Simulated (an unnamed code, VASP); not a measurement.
# Two plane-wave programs on Ta2N

```
Ta N
1.0
     5.16097    0.00000    0.00000
    -2.58049    4.46953    0.00000
     0.00000    0.00000    5.01285
Ta N
6 3
Direct
  0.69083 0.69083 0.75260
  0.00000 0.30917 0.75260
  0.30917 0.00000 0.75260
  0.30917 0.30917 0.24740
  0.00000 0.69083 0.24740
  0.69083 0.00000 0.24740
  0.66667 0.33333 0.50000
  0.33333 0.66667 0.50000
  0.00000 0.00000 0.00000
```

Alike in both runs: task single point; functional LDA; k mesh 9 × 9 × 8; occupations gaussian, width 0.15 eV; no spin polarisation.

```csv
,VASP,unnamed code
version,VASP 6.6.1,unnamed code
potentials or method,"VASP PAW LDA potentials, release 64 (Ta_pv, N), cutoff 520 eV","scalar-relativistic, plane waves, PAW"
valence electrons in the cell,81,93
```

|  | VASP | unnamed code | unnamed code less VASP |
| --- | --- | --- | --- |
| gap on the k mesh at the Fermi level (eV) | none | none | - |
| pressure (GPa) | 8.0 | 6.3 | -1.67 |
| traceless stress, the component that is largest in VASP (GPa) | -9.36 | -9.40 | -0.043 |
| rms of the force components (eV/Å) | 2.030 | 2.010 | -0.0202 |

LDA's correlation is that of Perdew and Zunger in VASP and of Perdew and Wang (1992) in the unnamed code. Atom by atom the forces differ by 0.021 eV/Å (rms over components). A gap of «none» marks a metal or a gap that the smearing closes. VASP's potentials hold 81 valence electrons a cell and the unnamed code's 93, so a difference there can come from the potentials and not from the codes.

Spin-orbit coupling is off throughout.

Cost of the runs:

- unnamed code: 12 s of wall time on 4 threads of an AMD EPYC 7R43 (Zen 3), started by `dft run input.yaml --threads 4 --pin off --max-ram 8192MiB --backend cpu --events-out ev --progress --plain --runs-dir out`.

Each time is that of a single run on a host shared with other jobs, which can slow it. A run may also have computed things that aren't shown. The unnamed code was a development build.
